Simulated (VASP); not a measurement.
HoHgF4:

```
Ho Hg F
1.0
     3.74115    0.00000    0.00000
     0.00000    3.74115    0.00000
     0.00000    0.00000    6.26873
Ho Hg F
1 1 4
Direct
  0.00000 0.00000 0.00000
  0.50000 0.50000 0.50000
  0.00000 0.00000 0.59933
  0.50000 0.50000 0.09935
  0.50000 0.50000 0.90065
  0.00000 0.00000 0.40067
```

The cell was generated, and may not be a known phase.

- Program: VASP 6.6.1
- Task: relaxation of cell and atoms
- Functional: PBE
- Potentials or basis: VASP PAW PBE potentials, release 64 (Ho_3, Hg, F), 4f in core
- Cutoff: 600 eV
- k mesh: 4 × 4 × 4
- Occupations: gaussian, width 0.1 eV
- Spin: no spin polarisation

At the start: pressure 52.9 GPa; volume 14.62 Å³/atom.

Question: Where does the relaxation end?

Answer: Over 27 steps the energy falls by 3634.8 meV/atom and the volume is 13.46 Å³/atom (-7.9 %); space group P4/mmm (No. 123, to 0.1 Å) before and after.

Step by step:
```
step  energy change (eV)  largest force (eV/Å)  pressure (GPa)  volume (Å³)
   1              0.0000               26.6607           52.92        87.74
   2            -14.4478                1.2442          -11.10       156.82
   3            -15.6180                1.0325          -10.87       148.97
   4            -16.1660                1.4312          -10.56       143.68
   5            -17.8170                1.5357           -8.89       124.20
   6            -19.7957                1.7896           -7.57       105.37
   7            -20.2808                2.3859           -4.67        96.41
   8            -20.2862                2.1263           -5.38        97.71
   9            -20.2890                2.2230           -5.12        97.18
  10            -20.8471                1.2791           -0.08        91.57
  11            -20.9342                0.9623            4.23        88.45
  12            -21.2551                0.6474            2.73        87.45
  13            -21.5935                0.9187            3.09        84.88
  14            -21.6082                1.3181            3.98        83.89
  15            -21.7392                0.4323           -3.67        86.25
  16            -21.7612                0.1457           -1.63        85.58
  17            -21.7728                0.1875           -1.21        84.61
  18            -21.7861                0.2710           -0.27        82.93
  19            -21.7808                0.4395            2.02        79.62
  20            -21.7894                0.3366            0.52        81.68
  21            -21.7990                0.2322            0.24        81.21
  22            -21.8044                0.0727           -0.01        80.58
  23            -21.8065                0.1009            0.23        80.52
  24            -21.8067                0.1558            0.34        80.49
  25            -21.8081                0.1008            0.14        80.63
  26            -21.8086                0.0435           -0.10        80.83
  27            -21.8088                0.0254           -0.04        80.79
```

Final structure:
```cif
data_structure
_symmetry_space_group_name_H-M 'P 1'
_symmetry_Int_Tables_number 1
_cell_length_a 3.2833
_cell_length_b 3.2833
_cell_length_c 7.4943
_cell_angle_alpha 90.000
_cell_angle_beta 90.000
_cell_angle_gamma 90.000
_cell_volume 80.79
loop_
_atom_site_label
_atom_site_type_symbol
_atom_site_fract_x
_atom_site_fract_y
_atom_site_fract_z
_atom_site_occupancy
Ho1 Ho 0.00000 0.00000 0.00000 1
Hg1 Hg 0.50000 0.50000 0.50000 1
F1 F 0.00000 0.00000 0.70823 1
F2 F 0.50000 0.50000 0.14139 1
F3 F 0.50000 0.50000 0.85861 1
F4 F 0.00000 0.00000 0.29177 1
```

Caveat: the k points lie up to 0.48 Å⁻¹ apart in the final cell, too coarse for converged energies and pressures of a metal; the standard files for N, O and F lose accuracy on very short bonds; a cell axis changed by over 15 % at a fixed basis, so the end point is rough; an odd number of electrons without spin polarisation forces a metal; a magnetic or distorted state may lie lower; the run has no spin polarisation.

Run time: the PBE cell relaxation behind this (6 atoms in its input) took 21 min (wall time) on one MPI rank of Intel Xeon Platinum 8488C (Sapphire Rapids). Command: `mpirun -np 1 vasp_std > vasp.out`. The host was shared with other jobs.
